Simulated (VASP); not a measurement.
# Os (P6_3/mmc) in VASP: further runs

Runs on Os. Level: PBE. Tasks: single point.

Everything below comes from runs of VASP 6.6.1. Logs are shortened: lines on timing, memory, paths and dates and some standing lists are left out, and cuts for length are marked.

## Step 1: The cell of the first run

The structure is hexagonal, space group P6_3/mmc (No. 194). Conventional cell: a = 2.625 Å, b = 2.625 Å, c = 4.320 Å, α = 90.00°, β = 90.00°, γ = 120.00°. Os (site symmetry -6m2) has 12 Os at 2.62 to 2.64 Å within 3.5 Å.

## Step 2: Single point, PBE (strain -0.040 along x and y, +0.000 along z)

INCAR

```
SYSTEM = Os
PREC = Accurate ; ENCUT = 520
EDIFF = 1E-6 ; ISMEAR = 0
SIGMA = 0.15 ; LREAL = .FALSE.
LASPH = .TRUE. ; NELM = 100
ALGO = Fast ; ISIF = 2
LWAVE = .FALSE. ; LCHARG = .FALSE.
GGA = PE ; NBANDS = 15
```

KPOINTS

```
regular mesh
0
G
  18 18 12
  0 0 0
```

POSCAR

```
Os
1.0
    2.6247359765      0.0000000000      0.0000000000
   -1.3123679883      2.2730880339      0.0000000000
    0.0000000000      0.0000000000      4.3197000000
Os
2
Direct
    0.3333333333      0.6666666667      0.2500000000
    0.6666666667      0.3333333333      0.7500000000
```

Potentials or basis: VASP PAW PBE potentials, release 64 (Os).

The run is started by

```sh
$ cat potpaw_PBE.64/Os/POTCAR > POTCAR
$ mpirun -np 1 vasp_std > vasp.out
```

OUTCAR:

```text
SYSTEM = Os
   PREC = Accurate
   ENCUT = 520
   EDIFF = 1E-6
   ISMEAR = 0
   LREAL = .FALSE.
   LASPH = .TRUE.
   NELM = 100
   ISIF = 2
   GGA = PE

 ion  position               nearest neighbor table
   1  0.333  0.667  0.250-   2 2.64   2 2.64   2 2.64   2 2.64   2 2.64   2 2.64
   2  0.667  0.333  0.750-   1 2.64   1 2.64   1 2.64   1 2.64   1 2.64   1 2.64

  LATTYP: Found a hexagonal cell.
 ALAT       =     2.6247359765
 C/A-ratio  =     1.6457655317

  Lattice vectors:

 A1 = (   2.6247359765,   0.0000000000,   0.0000000000)
 A2 = (  -1.3123679883,   2.2730880339,   0.0000000000)
 A3 = (   0.0000000000,   0.0000000000,   4.3197000000)

Analysis of symmetry for initial positions (statically):
=====================================================================
 Subroutine PRICEL returns:
 Original cell was already a primitive cell.

 Routine SETGRP: Setting up the symmetry group for a
 hexagonal supercell.

 Subroutine GETGRP returns: Found 24 space group operations
 (whereof 12 operations were pure point group operations)
 out of a pool of 24 trial point group operations.

The static configuration has the point symmetry D_3d.
 The point group associated with its full space group is D_6h.

Analysis of symmetry for dynamics (positions and initial velocities):
=====================================================================
 Subroutine PRICEL returns:
 Original cell was already a primitive cell.

 Routine SETGRP: Setting up the symmetry group for a
 hexagonal supercell.

 Subroutine GETGRP returns: Found 24 space group operations
 (whereof 12 operations were pure point group operations)
 out of a pool of 24 trial point group operations.

The dynamic configuration has the point symmetry D_3d.
 The point group associated with its full space group is D_6h.

 Subroutine INISYM returns: Found 24 space group operations
 (whereof 12 operations are pure point group operations),
 and found     1 'primitive' translations

----------------------------------------------------------------------------------------

                                     Primitive cell

  volume of cell :      25.7724

  direct lattice vectors                    reciprocal lattice vectors
     2.624735976  0.000000000  0.000000000     0.380990701  0.219965084  0.000000000
    -1.312367988  2.273088034  0.000000000     0.000000000  0.439930168  0.000000000
     0.000000000  0.000000000  4.319700000     0.000000000  0.000000000  0.231497558

[... 94 lines left out ...]
   NELECT =      16.0000    total number of electrons
   NUPDOWN=      -1.0000    fix difference up-down
   EMIN   =  10.00;   EMAX   =-10.00  energy-range for DOS
   EFERMI =   0.00;   METHOD = LEGACY
   ISMEAR =     0;   SIGMA  =   0.15  broadening in eV -4-tet -1-fermi 0-gaus
   EFERMI_NEDOS =   21; number of points for ismear=-14 and -15
   IALGO  =     68    algorithm
   IMIX   =      4    mixing-type and parameters
     AMIX     =   0.40;   BMIX     =  1.00
     AMIX_MAG =   1.60;   BMIX_MAG =  1.00
  volume/ion in A,a.u.               =      12.89        86.96
  Fermi-wavevector in a.u.,A,eV,Ry     =   1.396571  2.639136 26.536945  1.950410
  Thomas-Fermi vector in A             =   2.519912
   LORBIT       =      0    0 simple, 1 ext, 2 COOP (PROOUT), +10 PAW based schemes
   GGA     = PE    functional components
   LHFCALC =     F    Hartree Fock is set to
   AEXX    =    0.0000 exact exchange contribution
   IVDW    =     0    specifies the selected vdW correction
   LEPSILON=     F    determine dielectric tensor
   LRPA    =     F    only Hartree local field effects (RPA)
 non-spin polarized calculation
 RMM-DIIS sequential band-by-band and
 Gauss-broadening in eV      SIGMA  =   0.15
  energy-cutoff  :      520.00
  volume of cell :       25.77
 maximum number of plane-waves:       711
 NGX is ok and might be reduce to    20
   NGX =  9   NGY =  9   NGZ = 17

 number of electron      15.9999999 magnetization

 Free energy of the ion-electron system (eV)
  ---------------------------------------------------
  ext. energy  EPLUGINS =         0.00000000
  ---------------------------------------------------
  free energy    TOTEN  =       -22.02639647 eV

  energy without entropy =      -22.01379157  energy(sigma->0) =      -22.02009402

 E-fermi :  10.7810     XC(G=0): -14.5372

 val. band max:       10.7791975635   @ k =   0.1111   0.0556   0.3333
 cond. band min:      10.7850818182   @ k =   0.0556   0.0000   0.3333
 fundamental gap:      0.0058842547
 Fermi energy:        10.7810178160

 k-point     1 :       0.0000    0.0000    0.0000
  band No.  band energies     occupation
      1      -0.9389      2.00000
      2       2.1075      2.00000
      3       7.0870      2.00000
      4       7.3724      2.00000
      5       7.3724      2.00000
      6       8.2097      2.00000
      7       8.2097      2.00000
      8       9.4407      2.00000
      9       9.4407      2.00000
     10      10.3317      1.99998
     11      12.7128      0.00000
     12      12.7128      0.00000
     13      20.3381      0.00000
     14      24.9650      0.00000
[... 401 lines left out ...]
      2       3.4481      2.00000
      3       3.5898      2.00000
      4       6.9314      2.00000
      5       7.1314      2.00000
      6       7.6143      2.00000
      7       8.3802      2.00000
      8      12.5419      0.00000
      9      13.2662      0.00000
     10      13.3153      0.00000
     11      15.5211      0.00000
     12      18.8974      0.00000
     13      20.8388      0.00000
     14      22.2874      0.00000
     15      23.5631      0.00000

 [... further k-points ...]

------------------------ aborting loop because EDIFF is reached ----------------------------------------

  FORCE on cell =-STRESS in cart. coord.  units (eV):
  Direction    XX          YY          ZZ          XY          YZ          ZX
  --------------------------------------------------------------------------------------
  -------------------------------------------------------------------------------------
  Total       10.2455855     10.2455855      5.2285270     -0.0000000      0.0000000      0.0000000
  in kB      636.9302825    636.9302825    325.0382523     -0.0000000      0.0000000      0.0000000
  external PRESSURE =     532.9662725 kB  Pullay stress =       0.0000000 kB

 VOLUME and BASIS-vectors are now :
 -----------------------------------------------------------------------------
  energy-cutoff  :      520.00
  volume of cell :       25.77
      direct lattice vectors                 reciprocal lattice vectors
     2.624735976  0.000000000  0.000000000     0.380990701  0.219965084  0.000000000
    -1.312367988  2.273088034  0.000000000     0.000000000  0.439930168  0.000000000
     0.000000000  0.000000000  4.319700000     0.000000000  0.000000000  0.231497558

 POSITION                                       TOTAL-FORCE (eV/Angst)
 -----------------------------------------------------------------------------------
     -0.00000      1.51539      1.07993         0.000000     -0.000000      0.000000
      1.31237      0.75770      3.23977        -0.000000      0.000000      0.000000
 -----------------------------------------------------------------------------------
    total drift:                                0.000000     -0.000000     -0.000000

  FREE ENERGIE OF THE ION-ELECTRON SYSTEM (eV)
  ---------------------------------------------------
  free  energy   TOTEN  =       -22.0263964718 eV

  energy  without entropy=      -22.0137915722  energy(sigma->0) =      -22.02009402
```

stdout:

```text
POSCAR found type information on POSCAR Os
 POSCAR found :  1 types and       2 ions
 scaLAPACK will be used
 LDA part: xc-table for (Slater+PW92), standard interpolation
 POSCAR, INCAR and KPOINTS ok, starting setup
 FFT: planning ... GRIDC
 FFT: planning ... GRID_SOFT
 FFT: planning ... GRID
 WAVECAR not read
 entering main loop
```

Run time: 3 min. Hardware: 1 thread of AMD EPYC 7R13, shared host; peak memory 0.17 GiB.

What came out:

- Free energy: -22.0264 eV
- Pressure: 53.3 GPa
- Band gap on the k mesh: zero (bands 8 and 9 overlap by 4.54 eV)

Caveat: the cell differs from its parent crystal (strain -0.040 along x and y, +0.000 along z); the stress differs along the axes, from 33 to 64 GPa; spin-orbit coupling is left out, which moves the levels of the heavy elements.

(Part 1 of 3 ends here.)

The gap in the log of VASP goes by the Fermi energy; the results here count the filled bands.